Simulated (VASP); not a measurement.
# Bi (R-3m) in VASP: a series of runs

Bi is run at these levels: r2SCAN, HF, r2SCAN50, PBEsol+D4; tasks: single point, relaxation of cell and atoms.

Everything below comes from runs of VASP 6.6.1. Logs are shortened: lines on timing, memory, paths and dates and some standing lists are left out, and cuts for length are marked.

### Step 1. The cell of the first run

It takes space group R-3m (No. 166, trigonal). Conventional cell: a = 4.547 Å, b = 4.547 Å, c = 12.212 Å, α = 90.00°, β = 90.00°, γ = 120.00°. Bi (site symmetry 3m) has 6 Bi at 3.07 to 3.61 Å within 4.0 Å.

### Step 2. Single point, r2SCAN

POSCAR

```
Bi
1.0
    2.2735481383      1.3126336297      4.0705223884
   -2.2735481383      1.3126336297      4.0705223884
    0.0000000000     -2.6252672593      4.0705223884
Bi
2
Direct
    0.7679716100      0.7679716100      0.7679716100
    0.2320283900      0.2320283900      0.2320283900
```

INCAR.step1

```
ALGO = Normal
EDIFF = 1E-4
ENCUT = 520
GGA = PE
ISMEAR = -1
LASPH = True
LCHARG = False
LREAL = False
LWAVE = True
NBANDS = 22
NELM = 60
PREC = Accurate
SIGMA = 0.05
```

INCAR.step2

```
ALGO = Normal
EDIFF = 1E-6
ENCUT = 520
ISIF = 2
ISMEAR = -1
ISTART = 1
LASPH = True
LCHARG = False
LMIXTAU = True
LREAL = False
LWAVE = False
METAGGA = R2SCAN
NBANDS = 22
NELM = 60
PREC = Accurate
SIGMA = 0.05
```

KPOINTS

```
k-points
0
Gamma
  7 7 7
```

Potentials or basis: VASP PAW PBE potentials, release 64 (Bi_d).

Run with:

```
> cat potpaw_PBE.64/Bi_d/POTCAR > POTCAR
> cp INCAR.step1 INCAR
> mpirun -np 1 vasp_std > vasp.out
> cp INCAR.step2 INCAR
> mpirun -np 1 vasp_std > vasp.out
```

OUTCAR:

```text
EDIFF = 1E-6
   ENCUT = 520
   ISIF = 2
   ISMEAR = -1
   ISTART = 1
   LASPH = True
   LREAL = False
   METAGGA = R2SCAN
   NELM = 60
   PREC = Accurate

 ion  position               nearest neighbor table
   1  0.768  0.768  0.768-   2 3.07   2 3.07   2 3.07   2 3.61   2 3.61   2 3.61
   2  0.232  0.232  0.232-   1 3.07   1 3.07   1 3.07   1 3.61   1 3.61   1 3.61

  LATTYP: Found a trigonal (rhomboedric) cell.
 ALAT       =     4.8436742972
 COS(alpha) =     0.5593554132

  Lattice vectors:

 A1 = (   2.2735481383,   1.3126336297,   4.0705223884)
 A2 = (  -2.2735481383,   1.3126336297,   4.0705223884)
 A3 = (   0.0000000000,  -2.6252672593,   4.0705223884)

Analysis of symmetry for initial positions (statically):
=====================================================================
 Subroutine PRICEL returns:
 Original cell was already a primitive cell.

 Routine SETGRP: Setting up the symmetry group for a
 trigonal (rhombohedral) supercell.

 Subroutine GETGRP returns: Found 12 space group operations
 (whereof 12 operations were pure point group operations)
 out of a pool of 12 trial point group operations.

The static configuration has the point symmetry D_3d.

Analysis of symmetry for dynamics (positions and initial velocities):
=====================================================================
 Subroutine PRICEL returns:
 Original cell was already a primitive cell.

 Routine SETGRP: Setting up the symmetry group for a
 trigonal (rhombohedral) supercell.

 Subroutine GETGRP returns: Found 12 space group operations
 (whereof 12 operations were pure point group operations)
 out of a pool of 12 trial point group operations.

The dynamic configuration has the point symmetry D_3d.

 Subroutine INISYM returns: Found 12 space group operations
 (whereof 12 operations are pure point group operations),
 and found     1 'primitive' translations

----------------------------------------------------------------------------------------

                                     Primitive cell

  volume of cell :      72.8868

  direct lattice vectors                    reciprocal lattice vectors
     2.273548138  1.312633630  4.070522388     0.219920569  0.126971200  0.081889571
[... 77 lines left out ...]
   PREC   = accura    normal or accurate (medium, high low for compatibility)
   ISTART =      1    job   : 0-new  1-cont  2-samecut
   ICHARG =      0    charge: 1-file 2-atom 10-const
   ISPIN  =      1    spin polarized calculation?
   LNONCOLLINEAR =      F non collinear calculations
   LSORBIT =      F    spin-orbit coupling
   LASPH  =      T    aspherical Exc in radial PAW
   ENCUT  =  520.0 eV  38.22 Ry    6.18 a.u.   9.01  9.01  9.01*2*pi/ulx,y,z
   NELM   =     60;   NELMIN=  2; NELMDL=  0     # of ELM steps
   EDIFF  = 0.1E-05   stopping-criterion for ELM
   LREAL  =      F    real-space projection
   EDIFFG = 0.1E-04   stopping-criterion for IOM
   NSW    =      0    number of steps for IOM
   IBRION =     -1    ionic relax: 0-MD 1-quasi-New 2-CG
   NFREE  =      0    steps in history (QN), initial steepest desc. (CG)
   ISIF   =      2    stress and relaxation
   ISYM   =      2    0-nonsym 1-usesym 2-fastsym
   POTIM  = 0.5000    time-step for ionic-motion
   TEBEG  =    0.0;   TEEND  =   0.0 temperature during run
   PSTRESS=    0.0 pullay stress
   NELECT =      30.0000    total number of electrons
   NUPDOWN=      -1.0000    fix difference up-down
   EMIN   =  10.00;   EMAX   =-10.00  energy-range for DOS
   EFERMI =   0.00;   METHOD = LEGACY
   ISMEAR =    -1;   SIGMA  =   0.05  broadening in eV -4-tet -1-fermi 0-gaus
   EFERMI_NEDOS =   21; number of points for ismear=-14 and -15
   IALGO  =     38    algorithm
   IMIX   =      4    mixing-type and parameters
     AMIX     =   0.40;   BMIX     =  1.00
     AMIX_MAG =   1.60;   BMIX_MAG =  1.00
  volume/ion in A,a.u.               =      36.44       245.93
  Fermi-wavevector in a.u.,A,eV,Ry     =   1.217771  2.301253 20.176974  1.482966
  Thomas-Fermi vector in A             =   2.353080
   LORBIT       =      0    0 simple, 1 ext, 2 COOP (PROOUT), +10 PAW based schemes
   METAGGA = R2SCAN    functional components
   LHFCALC =     F    Hartree Fock is set to
   AEXX    =    0.0000 exact exchange contribution
   IVDW    =     0    specifies the selected vdW correction
   LEPSILON=     F    determine dielectric tensor
   LRPA    =     F    only Hartree local field effects (RPA)
 non-spin polarized calculation
  energy-cutoff  :      520.00
  volume of cell :       72.89
 maximum number of plane-waves:      1989
   NGX = 19   NGY = 19   NGZ = 19

 number of electron      30.0000008 magnetization

 Free energy of the ion-electron system (eV)
  ---------------------------------------------------
  ext. energy  EPLUGINS =         0.00000000
  ---------------------------------------------------
  free energy    TOTEN  =      -117.02019511 eV

  energy without entropy =     -117.01837905  energy(sigma->0) =     -117.01928708

 E-fermi :   5.8935     XC(G=0): -10.0103

 val. band max:        5.8158956439   @ k =   0.4286   0.2857   0.2857
 cond. band min:       5.9678166035   @ k =   0.4286  -0.0000  -0.0000
 fundamental gap:      0.1519209596
 Fermi energy:         5.8934995592

 k-point     1 :       0.0000    0.0000    0.0000
  band No.  band energies     occupation
      1     -17.7377      2.00000
      2     -17.7377      2.00000
      3     -17.5816      2.00000
      4     -17.5816      2.00000
      5     -17.5601      2.00000
      6     -17.3896      2.00000
[... 589 lines left out ...]
     21      14.4700      0.00000
     22      15.2591      0.00000

 [... further k-points ...]

------------------------ aborting loop because EDIFF is reached ----------------------------------------

  FORCE on cell =-STRESS in cart. coord.  units (eV):
  Direction    XX          YY          ZZ          XY          YZ          ZX
  --------------------------------------------------------------------------------------
  -------------------------------------------------------------------------------------
  Total       -0.0178852     -0.0178852     -0.0135404      0.0000000     -0.0000000      0.0000000
  in kB       -0.3931477     -0.3931477     -0.2976408      0.0000000     -0.0000000      0.0000000
  external PRESSURE =      -0.3613121 kB  Pullay stress =       0.0000000 kB

 VOLUME and BASIS-vectors are now :
 -----------------------------------------------------------------------------
  energy-cutoff  :      520.00
  volume of cell :       72.89
      direct lattice vectors                 reciprocal lattice vectors
     2.273548138  1.312633630  4.070522388     0.219920569  0.126971200  0.081889571
    -2.273548138  1.312633630  4.070522388    -0.219920569  0.126971200  0.081889571
     0.000000000 -2.625267259  4.070522388     0.000000000 -0.253942399  0.081889571

 POSITION                                       TOTAL-FORCE (eV/Angst)
 -----------------------------------------------------------------------------------
      0.00000      0.00000      9.37814         0.000000     -0.000000     -0.010081
      0.00000      0.00000      2.83343         0.000000      0.000000      0.010081
 -----------------------------------------------------------------------------------
    total drift:                                0.000000     -0.000000     -0.000000

  FREE ENERGIE OF THE ION-ELECTRON SYSTEM (eV)
  ---------------------------------------------------
  free  energy   TOTEN  =      -117.0201951056 eV

  energy  without entropy=     -117.0183790509  energy(sigma->0) =     -117.01928708
```

OUTCAR.step1:

```text
EDIFF = 1E-4
   ENCUT = 520
   GGA = PE
   ISMEAR = -1
   LASPH = True
[... 821 lines left out ...]
      0.00000      0.00000      9.37814         0.000000     -0.000000     -0.197676
      0.00000      0.00000      2.83343         0.000000      0.000000      0.197676
 -----------------------------------------------------------------------------------
    total drift:                                0.000000     -0.000000     -0.000000

  FREE ENERGIE OF THE ION-ELECTRON SYSTEM (eV)
  ---------------------------------------------------
  free  energy   TOTEN  =        -7.7874385251 eV

  energy  without entropy=       -7.7850641241  energy(sigma->0) =       -7.78625132
```

Run time: 1.8 min. Hardware: 1 thread of Intel Xeon 6975P-C (Granite Rapids), shared host; peak memory 0.24 GiB.

Results:

```
Free energy   : -117.0202 eV
Pressure      : 0.0 GPa
Largest force : 0.010 eV/Å
```

Forces on the atoms (eV/Å):
```
Bi   0.000  0.000 -0.010
Bi   0.000  0.000  0.010
```

Caveat: the PAW data sets were made with another functional, which shifts forces and pressure a little; spin-orbit coupling is left out, which moves the levels of the heavy elements.

(Continued in part 2 of 2.)
